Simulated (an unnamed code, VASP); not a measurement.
Co: VASP beside the unnamed code

The input INCAR:

```
PREC = Accurate
ENCUT = 600
EDIFF = 1E-6
ISMEAR = 0
SIGMA = 0.1
LREAL = F
LASPH = T
NELM = 150
ALGO = Normal
ISIF = 3
LWAVE = F
LCHARG = F
ISPIN = 2
MAGMOM = 1.94 1.94
LORBIT = 11
LMAXMIX = 4
GGA = PE
IBRION = 2
NSW = 100
EDIFFG = -0.005
```

Contents of KPOINTS:

```
Automatic mesh
0
Gamma
  18 18 10
```

The input POSCAR:

```
Co
1.0
    2.5061280000      0.0000000000      0.0000000000
   -1.2530640000      2.1703700000      0.0000000000
    0.0000000000      0.0000000000      4.0924900000
Co
2
Direct
    0.0000000000      0.0000000000      0.0000000000
    0.3333333300      0.6666666700      0.5000000000
```

Input for the unnamed code:

```yaml
crystal:
  lattice:
    - [2.506128, 0.0, 0.0]
    - [-1.253064, 2.17037, 0.0]
    - [0.0, 0.0, 4.09249]
  atoms:
    - { symbol: Co, position: [0.0, 0.0, 0.0], spin: 1.94 }
    - { symbol: Co, position: [0.33333333, 0.66666667, 0.5], spin: 1.94 }
basis:
  ecutwfc: 420
kpoints:
  mp_grid: { grid: [18, 18, 10] }
hamiltonian:
  xc: pbe
scf:
  occupations: { method: gaussian, width: 0.1 }
output:
  forces: true
  stress: true
  eigenvalues: true
  populations: true
magnetization:
  spin_polarized: true
relax:
  adjacent_minimum: "off"
  f_tol: 0.005
  max_steps: 80
  cell: { stress_tol: 0.05 }
```

Alike in both runs: task relaxation of cell and atoms; functional PBE; k mesh 18 × 18 × 10; occupations gaussian, width 0.1 eV; collinear spin.

|  | VASP | unnamed code |
| --- | --- | --- |
| version | VASP 6.6.1 | unnamed code |
| potentials or method | VASP PAW PBE potentials, release 64 (Co) | scalar-relativistic, plane waves, PAW |
| plane-wave cutoff (eV) | 600 | 420 |
| valence electrons in the cell | 18 | 34 |

```tsv
	VASP	unnamed code	unnamed code less VASP
gap on the k mesh at the Fermi level, each at its own relaxed structure (eV)	none	none	-
net moment per atom (μB)	1.59	1.60	+0.007
size of the moment on the site where the two differ most (μB)	1.61	1.68	+0.064
relaxed volume (Å³/atom)	10.81	10.85	+0.039
relaxed length of the cell vector where the two differ most in proportion (Å)	4.028	4.034	+0.0062
```

Site moments also hang on the region over which each program counts them. A gap of «none» marks a metal or a gap that the smearing closes. VASP's potentials hold 18 valence electrons a cell and the unnamed code's 34, so a difference there can come from the potentials and not from the codes.

Time and hardware:

- unnamed code: 73 s of wall time on 2 threads of an Arm Neoverse N1, started by `dft run input.yaml --threads 2 --pin off --max-ram 4096MiB --backend cpu --events-out ev --progress --plain --runs-dir out`.

Each run was timed once on a host shared with other jobs, which can slow it. The unnamed code's time covers its whole relaxation, of 5 steps. The unnamed code was a development build.
